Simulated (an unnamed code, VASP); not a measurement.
Cu: VASP beside the unnamed code

```
Cu
1.0
     1.35027    0.77958    1.74364
    -1.35027    0.77958    1.74364
     0.00000   -1.55915    1.74364
Cu
1
Direct
  0.00000 0.00000 0.00000
```

Alike in both runs: task single point; functional PBEsol; k mesh 9 × 9 × 9; occupations gaussian, width 0.1 eV; no spin polarisation.

|  | VASP | unnamed code |
| --- | --- | --- |
| version | VASP 6.6.1 | unnamed code |
| potentials or method | VASP PAW PBE potentials, release 64 (Cu), cutoff 600 eV | scalar-relativistic, plane waves, PAW |
| valence electrons in the cell | 11 | 19 |

|  | VASP | unnamed code | unnamed code less VASP |
| --- | --- | --- | --- |
| gap on the k mesh at the Fermi level (eV) | none | none | - |
| pressure (GPa) | 14.7 | 13.9 | -0.84 |
| traceless stress, the component that is largest in VASP (GPa) | 23.50 | 23.61 | +0.118 |

VASP's potentials were made for PBE, not for PBEsol. A gap of «none» marks a metal or a gap that the smearing closes. With one functional, cell and mesh, what is left measures potentials, basis and numerics. VASP's potentials hold 11 valence electrons a cell and the unnamed code's 19, so a difference there can come from the potentials and not from the codes.
